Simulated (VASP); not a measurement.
# WS2 in VASP: single point with PBE+D3(BJ)

Aim: the single point of WS2 with PBE+D3(BJ).

Program: VASP 6.6.1. These are calculated values, not measurements. Logs are shortened: lines on timing, memory, paths and dates and some standing lists are left out, and cuts for length are marked.

### Step 1. The cell of the first run

The cell holds a slab with vacuum, 6 atoms: a = 3.160 Å, b = 5.473 Å, c = 16.940 Å, α = 90.00°, β = 90.00°, γ = 90.00°.

### Step 2. Single point, PBE+D3(BJ) (atoms displaced along several vibrational modes)

Input file INCAR:

```
PREC = Accurate ; ENCUT = 520
EDIFF = 1E-7 ; ISMEAR = 0
SIGMA = 0.05 ; LREAL = F
LASPH = T ; NELM = 60
ALGO = Normal ; ISIF = 2
LWAVE = F ; LCHARG = T
GGA = PE ; IVDW = 12
LELF = T ; LVHAR = T
NBANDS = 35
```

Input file KPOINTS:

```
regular mesh
0
Gamma
  8 6 2
```

Input file POSCAR:

```
WS2
1.0
    3.1598870963      0.0000000000      0.0000000000
    0.0000000000      5.4730849970      0.0000000000
    0.0000000000      0.0000000000     16.9398491420
W S
2 4
Direct
   -0.0185133197      0.3333333333     -0.0043093654
    0.5185133197      0.8333333333      0.0043093654
    0.4828145273      0.1576979409      0.9051184131
    0.0171854727      0.6756353925      0.9088114301
    0.4828145273      0.1756353925      0.0911885699
    0.0171854727      0.6576979409      0.0948815869
```

Potentials or basis: VASP PAW PBE potentials, release 64 (W_sv, S).

Started as:

```bash
cat potpaw_PBE.64/W_sv/POTCAR potpaw_PBE.64/S/POTCAR > POTCAR
mpirun -np 1 vasp_std > vasp.out
```

OUTCAR:

```text
PREC = Accurate
   ENCUT = 520
   EDIFF = 1E-7
   ISMEAR = 0
   LREAL = F
   LASPH = T
   NELM = 60
   ISIF = 2
   GGA = PE
   IVDW = 12
 IVDW          = 12

 ion  position               nearest neighbor table
   1  0.981  0.333  0.996-   4 2.39   3 2.40   3 2.41   5 2.42   5 2.42   6 2.45   2 3.11   2 3.11
                             2 3.22   2 3.22
   2  0.519  0.833  0.004-   5 2.39   6 2.40   6 2.41   4 2.42   4 2.42   3 2.45   1 3.11   1 3.11
                             1 3.22   1 3.22
   3  0.483  0.158  0.905-   1 2.40   1 2.41   2 2.45
   4  0.017  0.676  0.909-   1 2.39   2 2.42   2 2.42
   5  0.483  0.176  0.091-   2 2.39   1 2.42   1 2.42
   6  0.017  0.658  0.095-   2 2.40   2 2.41   1 2.45

  LATTYP: Found a simple orthorhombic cell.
 ALAT       =     3.1598870963
 B/A-ratio  =     1.7320508076
 C/A-ratio  =     5.3609032936

  Lattice vectors:

 A1 = (   3.1598870963,   0.0000000000,   0.0000000000)
 A2 = (   0.0000000000,   5.4730849970,   0.0000000000)
 A3 = (   0.0000000000,   0.0000000000,  16.9398491420)

Analysis of symmetry for initial positions (statically):
=====================================================================
 Subroutine PRICEL returns:
 Original cell was already a primitive cell.

 Routine SETGRP: Setting up the symmetry group for a
 simple orthorhombic supercell.

 Subroutine GETGRP returns: Found  2 space group operations
 (whereof  1 operations were pure point group operations)
 out of a pool of  8 trial point group operations.

The static configuration has the point symmetry C_1 .
 The point group associated with its full space group is C_2 .

Analysis of symmetry for dynamics (positions and initial velocities):
=====================================================================
 Subroutine PRICEL returns:
 Original cell was already a primitive cell.

 Routine SETGRP: Setting up the symmetry group for a
 simple orthorhombic supercell.

 Subroutine GETGRP returns: Found  2 space group operations
 (whereof  1 operations were pure point group operations)
 out of a pool of  8 trial point group operations.

The dynamic configuration has the point symmetry C_1 .
 The point group associated with its full space group is C_2 .

 Subroutine INISYM returns: Found  2 space group operations
 (whereof  1 operations are pure point group operations),
 and found     1 'primitive' translations

----------------------------------------------------------------------------------------

                                     Primitive cell

  volume of cell :     292.9634

  direct lattice vectors                    reciprocal lattice vectors
     3.159887096  0.000000000  0.000000000     0.316467003  0.000000000  0.000000000
     0.000000000  5.473084997  0.000000000     0.000000000  0.182712310  0.000000000
     0.000000000  0.000000000 16.939849142     0.000000000  0.000000000  0.059032403

  length of vectors
     3.159887096  5.473084997 16.939849142     0.316467003  0.182712310  0.059032403

  position of ions in fractional coordinates (direct lattice)
     0.981486680  0.333333333  0.995690635
     0.518513320  0.833333333  0.004309365
     0.482814527  0.157697941  0.905118413
     0.017185473  0.675635392  0.908811430
     0.482814527  0.175635392  0.091188570
     0.017185473  0.657697941  0.094881587

  ion indices of the primitive-cell ions
   primitive index   ion index
                 1           1
                 2           2
                 3           3
                 4           4
                 5           5
                 6           6

----------------------------------------------------------------------------------------

 KPOINTS: regular mesh

Automatic generation of k-mesh.
 Grid dimensions read from file:
 generate k-points for:    8    6    2

 Generating k-lattice:

  Cartesian coordinates                     Fractional coordinates (reciprocal lattice)
     0.039558375  0.000000000  0.000000000     0.125000000  0.000000000  0.000000000
     0.000000000  0.030452052  0.000000000     0.000000000  0.166666667  0.000000000
     0.000000000  0.000000000  0.029516201     0.000000000  0.000000000  0.500000000

  Length of vectors
     0.039558375  0.030452052  0.029516201

  Shift w.r.t. Gamma in fractional coordinates (k-lattice)
     0.000000000  0.000000000  0.000000000

 Subroutine IBZKPT returns following result:
 ===========================================

 Found     40 irreducible k-points:

 Following reciprocal coordinates:
            Coordinates               Weight
  0.000000  0.000000  0.000000      1.000000
  0.125000  0.000000  0.000000      2.000000
  0.250000  0.000000  0.000000      2.000000
  0.375000  0.000000  0.000000      2.000000
  0.500000  0.000000  0.000000      1.000000
  0.000000  0.166667  0.000000      2.000000
[... 16 lines left out ...]
  0.250000  0.000000  0.500000      2.000000
  0.375000  0.000000  0.500000      2.000000
 [... further k-points ...]
   k-points           NKPTS =     40   k-points in BZ     NKDIM =     40   number of bands    NBANDS=     35
   number of dos      NEDOS =    301   number of ions     NIONS =      6
   total plane-waves  NPLWV = 127008
   dimension x,y,z NGX =    24 NGY =   42 NGZ =  126
   dimension x,y,z NGXF=    48 NGYF=   84 NGZF=  252
   ions per type =               2   4
   NGX,Y,Z   is equivalent  to a cutoff of  12.63, 12.76, 12.37 a.u.
   NGXF,Y,Z  is equivalent  to a cutoff of  25.25, 25.52, 24.73 a.u.
 SYSTEM =  unknown system
   PREC   = accura    normal or accurate (medium, high low for compatibility)
   ISTART =      0    job   : 0-new  1-cont  2-samecut
   ICHARG =      2    charge: 1-file 2-atom 10-const
   ISPIN  =      1    spin polarized calculation?
   LNONCOLLINEAR =      F non collinear calculations
   LSORBIT =      F    spin-orbit coupling
   LASPH  =      T    aspherical Exc in radial PAW
   ENCUT  =  520.0 eV  38.22 Ry    6.18 a.u.   5.88 10.18 31.50*2*pi/ulx,y,z
   NELM   =     60;   NELMIN=  2; NELMDL= -5     # of ELM steps
   EDIFF  = 0.1E-06   stopping-criterion for ELM
   LREAL  =      F    real-space projection
   EDIFFG = 0.1E-05   stopping-criterion for IOM
   NSW    =      0    number of steps for IOM
   IBRION =     -1    ionic relax: 0-MD 1-quasi-New 2-CG
   NFREE  =      0    steps in history (QN), initial steepest desc. (CG)
   ISIF   =      2    stress and relaxation
   ISYM   =      2    0-nonsym 1-usesym 2-fastsym
   POTIM  = 0.5000    time-step for ionic-motion
   TEBEG  =    0.0;   TEEND  =   0.0 temperature during run
   PSTRESS=    0.0 pullay stress
   NELECT =      52.0000    total number of electrons
   NUPDOWN=      -1.0000    fix difference up-down
   EMIN   =  10.00;   EMAX   =-10.00  energy-range for DOS
   EFERMI =   0.00;   METHOD = LEGACY
   ISMEAR =     0;   SIGMA  =   0.05  broadening in eV -4-tet -1-fermi 0-gaus
   EFERMI_NEDOS =   21; number of points for ismear=-14 and -15
   IALGO  =     38    algorithm
   IMIX   =      4    mixing-type and parameters
     AMIX     =   0.40;   BMIX     =  1.00
     AMIX_MAG =   1.60;   BMIX_MAG =  1.00
  volume/ion in A,a.u.               =      48.83       329.50
  Fermi-wavevector in a.u.,A,eV,Ry     =   0.920036  1.738616 11.516874  0.846466
  Thomas-Fermi vector in A             =   2.045297
   LORBIT       =      0    0 simple, 1 ext, 2 COOP (PROOUT), +10 PAW based schemes
   GGA     = PE    functional components
   LHFCALC =     F    Hartree Fock is set to
   AEXX    =    0.0000 exact exchange contribution
   IVDW    =    12    specifies the selected vdW correction
   LEPSILON=     F    determine dielectric tensor
   LRPA    =     F    only Hartree local field effects (RPA)
 non-spin polarized calculation
 Gauss-broadening in eV      SIGMA  =   0.05
  energy-cutoff  :      520.00
  volume of cell :      292.96
 maximum number of plane-waves:      7972
 NGX is ok and might be reduce to    24

 number of electron      52.0000003 magnetization

 Free energy of the ion-electron system (eV)
  ---------------------------------------------------
  ext. energy  EPLUGINS =         0.00000000
  ---------------------------------------------------
  free energy    TOTEN  =       -47.19448381 eV

  energy without entropy =      -47.19448381  energy(sigma->0) =      -47.19448381

 E-fermi :  -0.8735     XC(G=0):  -4.5834

 val. band max:       -1.1293241932   @ k =   0.3750   0.0000   0.5000
 cond. band min:       0.8203374845   @ k =   0.3750   0.0000   0.0000
 fundamental gap:      1.9496616777
 Fermi energy:        -0.8735204355

 k-point     1 :       0.0000    0.0000    0.0000
  band No.  band energies     occupation
      1     -75.1110      2.00000
      2     -75.0924      2.00000
      3     -39.5436      2.00000
      4     -39.3617      2.00000
      5     -39.2972      2.00000
      6     -39.2749      2.00000
[... 27 lines left out ...]
     34       3.6035      0.00000
     35       3.8726      0.00000

 k-point     2 :       0.1250    0.0000    0.0000
  band No.  band energies     occupation
      1     -75.1090      2.00000
      2     -75.0917      2.00000
      3     -39.5278      2.00000
      4     -39.3546      2.00000
      5     -39.3072      2.00000
      6     -39.2948      2.00000
[... 27 lines left out ...]
     34       3.4880      0.00000
     35       4.2389      0.00000

 k-point     3 :       0.2500    0.0000    0.0000
  band No.  band energies     occupation
      1     -75.1039      2.00000
      2     -75.0903      2.00000
      3     -39.4863      2.00000
      4     -39.3830      2.00000
      5     -39.3360      2.00000
      6     -39.3255      2.00000
[... 27 lines left out ...]
     34       4.2918      0.00000
     35       4.9480      0.00000
[... 723 lines left out ...]
 k-point    23 :       0.2500    0.0000    0.5000
  band No.  band energies     occupation
      1     -75.1039      2.00000
      2     -75.0903      2.00000
      3     -39.4863      2.00000
      4     -39.3830      2.00000
      5     -39.3360      2.00000
      6     -39.3256      2.00000
[... 27 lines left out ...]
     34       4.2916      0.00000
     35       4.9909      0.00000

 k-point    24 :       0.3750    0.0000    0.5000
  band No.  band energies     occupation
      1     -75.0980      2.00000
      2     -75.0896      2.00000
      3     -39.4692      2.00000
      4     -39.4373      2.00000
      5     -39.4000      2.00000
      6     -39.3141      2.00000
[... 27 lines left out ...]
     34       4.4523      0.00000
     35       5.4483      0.00000

 [... further k-points ...]

------------------------ aborting loop because EDIFF is reached ----------------------------------------

 Edisp (eV)   -1.86345

 E8    (eV) :    -0.8363

  FORCE on cell =-STRESS in cart. coord.  units (eV):
  Direction    XX          YY          ZZ          XY          YZ          ZX
  --------------------------------------------------------------------------------------
  -------------------------------------------------------------------------------------
  Total      -0.12158     0.40668    -0.43754     0.00000     0.00000    -0.13946
  in kB      -0.66490     2.22406    -2.39283     0.00000     0.00000    -0.76269
  external pressure =       -0.28 kB  Pullay stress =        0.00 kB

 VOLUME and BASIS-vectors are now :
 -----------------------------------------------------------------------------
  energy-cutoff  :      520.00
  volume of cell :      292.96
      direct lattice vectors                 reciprocal lattice vectors
     3.159887096  0.000000000  0.000000000     0.316467003  0.000000000  0.000000000
     0.000000000  5.473084997  0.000000000     0.000000000  0.182712310  0.000000000
     0.000000000  0.000000000 16.939849142     0.000000000  0.000000000  0.059032403

 POSITION                                       TOTAL-FORCE (eV/Angst)
 -----------------------------------------------------------------------------------
      3.10139      1.82436     16.86685         0.662250      0.001391      0.987579
      1.63844      4.56090      0.07300        -0.662250      0.001391     -0.987579
      1.52564      0.86309     15.33257         0.115385      0.124577      0.102608
      0.05430      3.69781     15.39513        -0.106216     -0.125968     -0.038313
      1.52564      0.96127      1.54472         0.106216     -0.125968      0.038313
      0.05430      3.59964      1.60728        -0.115385      0.124577     -0.102608
 -----------------------------------------------------------------------------------
    total drift:                                0.000000      0.000003     -0.000000

  FREE ENERGIE OF THE ION-ELECTRON SYSTEM (eV)
  ---------------------------------------------------
  free  energy   TOTEN  =       -49.0579320316 eV

  energy  without entropy=      -49.0579320316  energy(sigma->0) =      -49.05793203
```

It took 7.8 min on 1 thread of Intel Xeon Platinum 8488C (Sapphire Rapids), shared host; peak memory 0.55 GiB.

Results:

* Free energy: -49.0579 eV
* Largest force: 1.189 eV/Å
* Band gap on the k mesh: 1.95 eV
* Dispersion energy per atom: -0.311 eV

Forces in eV/Å, atoms in the order of the input:
```
W    0.662  0.001  0.988
W   -0.662  0.001 -0.988
S    0.115  0.125  0.103
S   -0.106 -0.126 -0.038
S    0.106 -0.126  0.038
S   -0.115  0.125 -0.103
```

Caveat: the cell differs from its parent crystal (atoms displaced along several vibrational modes); there is no dipole correction, which matters where the two faces differ; spin-orbit coupling is left out, which moves the levels of the heavy elements.
